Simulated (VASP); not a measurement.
# Bi2Se5 (P-3m1) in VASP: relaxation of cell and atoms with PBE

Aim: the relaxation of cell and atoms of Bi2Se5 with PBE.

Program: VASP 6.6.1. These are calculated values, not measurements. Logs are shortened: lines on timing, memory, paths and dates and some standing lists are left out, and cuts for length are marked.

### 1 The cell of the first run

It takes space group P-3m1 (No. 164, trigonal). Conventional cell: a = 4.090 Å, b = 4.090 Å, c = 15.968 Å, α = 90.00°, β = 90.00°, γ = 120.00°. Bi (site symmetry 3m) has 6 Se at 2.86 to 3.09 Å within 3.8 Å. Within 3.8 Å of Se (site symmetry 3m) lie 3 Bi at 2.86 Å. Within 2.9 Å of Se (site symmetry 3m) lie 1 Se at 2.19 Å. Se (site symmetry -3m) has 6 Bi at 3.09 Å and 6 Se at 4.09 Å within 4.1 Å.

### 2 Relaxation of cell and atoms, PBE

Input file INCAR:

```
ALGO     = All            # electronic algorithm
EDIFF    = 1E-7           # SCF threshold, eV
EDIFFG   = -0.001         # ionic threshold
ENCUT    = 500            # plane-wave cutoff, eV
GGA      = PE             # functional
GGA_COMPAT= False        
IBRION   = 2              # ionic algorithm
ISEARCH  = 1            
ISIF     = 3              # what is computed and relaxed
ISMEAR   = 0              # smearing method
KPAR     = 4            
LASPH    = True           # aspherical terms in the spheres
LCHARG   = False          # write CHGCAR
LREAL    = False          # projectors in reciprocal space
LWAVE    = False          # write WAVECAR
NELM     = 300            # most SCF steps
NELMIN   = 4            
NSW      = 80             # ionic steps
PREC     = Accurate       # precision mode
SIGMA    = 0.1            # smearing width, eV
```

Input file KPOINTS:

```
k-points
0
Gamma
  12 12 2
```

Input file POSCAR:

```
Bi2Se5
1.0
    4.0898882484      0.0000000000      0.0000000000
   -2.0449441242      3.5419471217      0.0000000000
    0.0000000000      0.0000000000     15.9677142480
Bi Se
2 5
Direct
    0.6666666667      0.3333333333      0.8752160154
    0.3333333333      0.6666666667      0.1247839846
    0.3333333333      0.6666666667      0.7739265815
    0.0000000000      0.0000000000      0.4314726684
    0.0000000000      0.0000000000      0.5685273316
    0.6666666667      0.3333333333      0.2260734185
    0.0000000000      0.0000000000      0.0000000000
```

Potentials or basis: VASP PAW PBE potentials, release 64 (Bi_d, Se).

Launch:

```sh
cat potpaw_PBE.64/Bi_d/POTCAR potpaw_PBE.64/Se/POTCAR > POTCAR
mpirun -np 4 vasp_std > vasp.out
```

OUTCAR:

```text
EDIFF = 1E-7
   EDIFFG = -0.001
   ENCUT = 500
   GGA = PE
   IBRION = 2
   ISIF = 3
   ISMEAR = 0
   LASPH = True
   LREAL = False
   NELM = 300
   NELMIN = 4
   NSW = 80
   PREC = Accurate

 ion  position               nearest neighbor table
   1  0.667  0.333  0.875-   3 2.86   3 2.86   3 2.86   7 3.09   7 3.09   7 3.09
   2  0.333  0.667  0.125-   6 2.86   6 2.86   6 2.86   7 3.09   7 3.09   7 3.09
   3  0.333  0.667  0.774-   1 2.86   1 2.86   1 2.86
   4  0.000  0.000  0.431-   5 2.19
   5  0.000  0.000  0.569-   4 2.19
   6  0.667  0.333  0.226-   2 2.86   2 2.86   2 2.86
   7  0.000  0.000  0.000-   1 3.09   2 3.09   2 3.09   1 3.09   1 3.09   2 3.09

  LATTYP: Found a hexagonal cell.
 ALAT       =     4.0898882484
 C/A-ratio  =     3.9041932880

  Lattice vectors:

 A1 = (   4.0898882484,   0.0000000000,   0.0000000000)
 A2 = (  -2.0449441242,   3.5419471217,   0.0000000000)
 A3 = (   0.0000000000,   0.0000000000,  15.9677142480)

Analysis of symmetry for initial positions (statically):
=====================================================================
 Subroutine PRICEL returns:
 Original cell was already a primitive cell.

 Routine SETGRP: Setting up the symmetry group for a
 hexagonal supercell.

 Subroutine GETGRP returns: Found 12 space group operations
 (whereof 12 operations were pure point group operations)
 out of a pool of 24 trial point group operations.

The static configuration has the point symmetry D_3d.

Analysis of symmetry for dynamics (positions and initial velocities):
=====================================================================
 Subroutine PRICEL returns:
 Original cell was already a primitive cell.

 Routine SETGRP: Setting up the symmetry group for a
 hexagonal supercell.

 Subroutine GETGRP returns: Found 12 space group operations
 (whereof 12 operations were pure point group operations)
 out of a pool of 24 trial point group operations.

The dynamic configuration has the point symmetry D_3d.

 Subroutine INISYM returns: Found 12 space group operations
 (whereof 12 operations are pure point group operations),
 and found     1 'primitive' translations

----------------------------------------------------------------------------------------

                                     Primitive cell

  volume of cell :     231.3110

  direct lattice vectors                    reciprocal lattice vectors
     4.089888248  0.000000000  0.000000000     0.244505458  0.141165292  0.000000000
    -2.044944124  3.541947122  0.000000000     0.000000000  0.282330584  0.000000000
     0.000000000  0.000000000 15.967714248     0.000000000  0.000000000  0.062626371

  length of vectors
     4.089888248  4.089888248 15.967714248     0.282330584  0.282330584  0.062626371

  position of ions in fractional coordinates (direct lattice)
     0.666666667  0.333333333  0.875216015
     0.333333333  0.666666667  0.124783985
     0.333333333  0.666666667  0.773926581
     0.000000000  0.000000000  0.431472668
     0.000000000  0.000000000  0.568527332
     0.666666667  0.333333333  0.226073419
     0.000000000  0.000000000  0.000000000

  ion indices of the primitive-cell ions
   primitive index   ion index
                 1           1
                 2           2
                 3           3
                 4           4
                 5           5
                 6           6
                 7           7

----------------------------------------------------------------------------------------

 KPOINTS: k-points

Automatic generation of k-mesh.
 Grid dimensions read from file:
 generate k-points for:   12   12    2

 Generating k-lattice:

  Cartesian coordinates                     Fractional coordinates (reciprocal lattice)
     0.020375455  0.011763774  0.000000000     0.083333333  0.000000000  0.000000000
     0.000000000  0.023527549  0.000000000     0.000000000  0.083333333  0.000000000
     0.000000000  0.000000000  0.031313186     0.000000000  0.000000000  0.500000000

  Length of vectors
     0.023527549  0.023527549  0.031313186

  Shift w.r.t. Gamma in fractional coordinates (k-lattice)
     0.000000000  0.000000000  0.000000000

 Subroutine IBZKPT returns following result:
 ===========================================

 Found     38 irreducible k-points:

 Following reciprocal coordinates:
            Coordinates               Weight
  0.000000  0.000000  0.000000      1.000000
  0.083333 -0.000000  0.000000      6.000000
  0.166667 -0.000000  0.000000      6.000000
  0.250000 -0.000000  0.000000      6.000000
  0.333333 -0.000000  0.000000      6.000000
  0.416667 -0.000000  0.000000      6.000000
[... 16 lines left out ...]
  0.250000 -0.000000  0.500000      6.000000
  0.333333 -0.000000  0.500000      6.000000
 [... further k-points ...]
   k-points           NKPTS =     38   k-points in BZ     NKDIM =     38   number of bands    NBANDS=     36
   number of dos      NEDOS =    301   number of ions     NIONS =      7
   total plane-waves  NPLWV = 108000
   dimension x,y,z NGX =    30 NGY =   30 NGZ =  120
   dimension x,y,z NGXF=    60 NGYF=   60 NGZF=  240
   ions per type =               2   5
   NGX,Y,Z   is equivalent  to a cutoff of  12.19, 12.19, 12.49 a.u.
   NGXF,Y,Z  is equivalent  to a cutoff of  24.39, 24.39, 24.99 a.u.
 SYSTEM =  unknown system
   PREC   = accura    normal or accurate (medium, high low for compatibility)
   ISTART =      0    job   : 0-new  1-cont  2-samecut
   ICHARG =      2    charge: 1-file 2-atom 10-const
   ISPIN  =      1    spin polarized calculation?
   LNONCOLLINEAR =      F non collinear calculations
   LSORBIT =      F    spin-orbit coupling
   LASPH  =      T    aspherical Exc in radial PAW
   ENCUT  =  500.0 eV  36.75 Ry    6.06 a.u.   7.46  7.46 29.11*2*pi/ulx,y,z
   NELM   =    300;   NELMIN=  4; NELMDL= -5     # of ELM steps
   EDIFF  = 0.1E-06   stopping-criterion for ELM
   LREAL  =      F    real-space projection
   EDIFFG = -.1E-02   stopping-criterion for IOM
   NSW    =     80    number of steps for IOM
   IBRION =      2    ionic relax: 0-MD 1-quasi-New 2-CG
   NFREE  =      1    steps in history (QN), initial steepest desc. (CG)
   ISIF   =      3    stress and relaxation
   ISYM   =      2    0-nonsym 1-usesym 2-fastsym
   POTIM  = 0.5000    time-step for ionic-motion
   TEBEG  =    0.0;   TEEND  =   0.0 temperature during run
   PSTRESS=    0.0 pullay stress
   NELECT =      60.0000    total number of electrons
   NUPDOWN=      -1.0000    fix difference up-down
   EMIN   =  10.00;   EMAX   =-10.00  energy-range for DOS
   EFERMI =   0.00;   METHOD = LEGACY
   ISMEAR =     0;   SIGMA  =   0.10  broadening in eV -4-tet -1-fermi 0-gaus
   EFERMI_NEDOS =   21; number of points for ismear=-14 and -15
   IALGO  =     58    algorithm
   IMIX   =      4    mixing-type and parameters
     AMIX     =   0.40;   BMIX     =  1.00
     AMIX_MAG =   1.60;   BMIX_MAG =  1.00
  volume/ion in A,a.u.               =      33.04       222.99
  Fermi-wavevector in a.u.,A,eV,Ry     =   1.044062  1.972992 14.831255  1.090066
  Thomas-Fermi vector in A             =   2.178799
   LORBIT       =      0    0 simple, 1 ext, 2 COOP (PROOUT), +10 PAW based schemes
   GGA     = PE    functional components
   LHFCALC =     F    Hartree Fock is set to
   AEXX    =    0.0000 exact exchange contribution
   IVDW    =     0    specifies the selected vdW correction
   LEPSILON=     F    determine dielectric tensor
   LRPA    =     F    only Hartree local field effects (RPA)
 conjugate gradient relaxation of ions
 non-spin polarized calculation
 Gauss-broadening in eV      SIGMA  =   0.10
  energy-cutoff  :      500.00
  volume of cell :      231.31
 maximum number of plane-waves:      5926
 NGX is ok and might be reduce to    30

--------------------------------------- Ionic step        1  -------------------------------------------

 number of electron      60.0000007 magnetization

 Free energy of the ion-electron system (eV)
  ---------------------------------------------------
  ext. energy  EPLUGINS =         0.00000000
  ---------------------------------------------------
  free energy    TOTEN  =       -26.41656620 eV

  energy without entropy =      -26.40531665  energy(sigma->0) =      -26.41094142

------------------------ aborting loop because EDIFF is reached ----------------------------------------

  FORCE on cell =-STRESS in cart. coord.  units (eV):
  Direction    XX          YY          ZZ          XY          YZ          ZX
  --------------------------------------------------------------------------------------
  -------------------------------------------------------------------------------------
  Total        0.0197446      0.0197446      0.1552138      0.0000000      0.0000000      0.0000000
  in kB        0.1367608      0.1367608      1.0750893      0.0000000      0.0000000      0.0000000
  external PRESSURE =       0.4495370 kB  Pullay stress =       0.0000000 kB
[... 104 lines left out ...]
  FREE ENERGIE OF THE ION-ELECTRON SYSTEM (eV)
  ---------------------------------------------------
  free  energy   TOTEN  =       -26.4166508264 eV

  energy  without entropy=      -26.4054018388  energy(sigma->0) =      -26.41102633

[... ionic steps 4 to 30 ...]

--------------------------------------- Ionic step       31  -------------------------------------------

 number of electron      60.0000007 magnetization

------------------------ aborting loop because EDIFF is reached ----------------------------------------
[... 77 lines left out ...]
--------------------------------------- Ionic step       33  -------------------------------------------

 number of electron      60.0000007 magnetization

 Free energy of the ion-electron system (eV)
  ---------------------------------------------------
  ext. energy  EPLUGINS =         0.00000000
  ---------------------------------------------------
  free energy    TOTEN  =       -26.41666370 eV

  energy without entropy =      -26.40540690  energy(sigma->0) =      -26.41103530

 E-fermi :   3.0589     XC(G=0):  -8.4936

 val. band max:        3.0284363563   @ k =   0.1667   0.0833   0.0000
 cond. band min:       3.0637811727   @ k =   0.4167   0.1667   0.5000
 fundamental gap:      0.0353448164
 Fermi energy:         3.0589481550

 k-point     1 :       0.0000    0.0000    0.0000
  band No.  band energies     occupation
      1     -20.4539      2.00000
      2     -20.4539      2.00000
      3     -20.4528      2.00000
      4     -20.4528      2.00000
      5     -20.4386      2.00000
      6     -20.4362      2.00000
[... 925 lines left out ...]
     35       5.5266      0.00000
     36       6.2823      0.00000

 [... further k-points ...]

------------------------ aborting loop because EDIFF is reached ----------------------------------------

  FORCE on cell =-STRESS in cart. coord.  units (eV):
  Direction    XX          YY          ZZ          XY          YZ          ZX
  --------------------------------------------------------------------------------------
  -------------------------------------------------------------------------------------
  Total       -0.0040202     -0.0040202     -0.0022641      0.0000000      0.0000000     -0.0000000
  in kB       -0.0278466     -0.0278466     -0.0156826      0.0000000      0.0000000     -0.0000000
  external PRESSURE =      -0.0237920 kB  Pullay stress =       0.0000000 kB
[... 22 lines left out ...]
  FREE ENERGIE OF THE ION-ELECTRON SYSTEM (eV)
  ---------------------------------------------------
  free  energy   TOTEN  =       -26.4166637020 eV

  energy  without entropy=      -26.4054069037  energy(sigma->0) =      -26.41103530

 reached required accuracy - stopping structural energy minimisation
```

Run time: 31 min. Hardware: 4 MPI ranks of Intel Xeon Platinum 8375C at 2.90GHz (Ice Lake), shared host; peak memory 0.72 GiB.

What came out:

* Free energy: -26.4167 eV
* Energy gained by relaxing: 0.0 meV/atom
* Ionic steps: 33
* Pressure after relaxing: 0.0 GPa
* Band gap on the k mesh: zero (bands 30 and 31 overlap by 1.14 eV)

Final structure:
```
Bi Se
1.0
     4.09012    0.00000    0.00000
    -2.04506    3.54214    0.00000
     0.00000    0.00000   15.96541
Bi Se
2 5
Direct
  0.66667 0.33333 0.87523
  0.33333 0.66667 0.12477
  0.33333 0.66667 0.77382
  0.00000 0.00000 0.43138
  0.00000 0.00000 0.56862
  0.66667 0.33333 0.22618
  0.00000 0.00000 0.00000
```

Levels at points of the mesh, in eV from the Fermi level:
```
           k point  band 28  band 29  band 30  band 31  band 32  band 33
(0.00, 0.00, 0.00)    -1.46    -1.29     0.18     0.76     0.76     1.36
(0.50, 0.00, 0.00)    -1.69    -1.57    -1.08     0.35     0.82     1.79
(0.00, 0.00, 0.50)    -1.46    -1.09     0.13     0.77     0.77     1.35
(0.50, 0.00, 0.50)    -1.70    -1.53    -0.92     0.36     0.72     1.63
```

Caveat: spin-orbit coupling is left out, which moves the levels of the heavy elements; this functional lacks dispersion, which binds layers or chains, so the pressure and a relaxed spacing across them are unreliable.

The gap in the log of VASP goes by the Fermi energy; the results here count the filled bands.